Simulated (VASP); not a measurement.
Input of a VASP 6.6.1 run:

Contents of INCAR:

```
SYSTEM = K
PREC     = Accurate       ! precision mode
ENCUT    = 520            ! plane-wave cutoff, eV
EDIFF    = 1E-6           ! SCF threshold, eV
ISMEAR   = 0              ! smearing method
SIGMA    = 0.1            ! smearing width, eV
LREAL    = .False.        ! projectors in reciprocal space
LASPH    = .True.         ! aspherical terms in the spheres
NELM     = 80             ! most SCF steps
ALGO     = Fast           ! electronic algorithm
ISIF     = 2              ! what is computed and relaxed
LWAVE    = .False.        ! write WAVECAR
LCHARG   = .False.        ! write CHGCAR
GGA      = PE             ! functional
NBANDS   = 16             ! bands
```

The input KPOINTS:

```
regular mesh
0
Gamma
  4 4 2
  0 0 0
```

POSCAR

```
K
1.0
    2.2392732628     -3.9894792690      0.0811608488
    2.5371656866      4.1689062476     -0.0135098178
    0.1083848134     -0.0913561389      7.8755096123
K
2
Direct
    0.8206130200      0.1793869800      0.2500000000
    0.1793869800      0.8206130200      0.7500000000
```

Potentials or basis: VASP PAW PBE potentials, release 64 (K_sv).

Launch:

```sh
$ cat potpaw_PBE.64/K_sv/POTCAR > POTCAR
$ mpirun -np 1 vasp_std > vasp.out
```

Problem. What does it give for the pressure?

Solution. -0.1 GPa.

Problem. Estimate the largest force.

Solution. 0.016 eV/Å.

Problem. Estimate the band gap on the k mesh.

Solution. Zero (band 9 reaches 0.46 eV, above the bottom of band 10 at -1.63 eV).

Forces on the atoms (eV/Å):
```
K    0.014 -0.007 -0.003
K   -0.014  0.007  0.003
```

Caveat: the k points lie up to 0.40 Å⁻¹ apart.

Cost: the PBE single point behind this (2 atoms in its input) took 85 s of wall time on one MPI rank of Intel Xeon 8259CL. The host was shared with other jobs, which can slow a run.
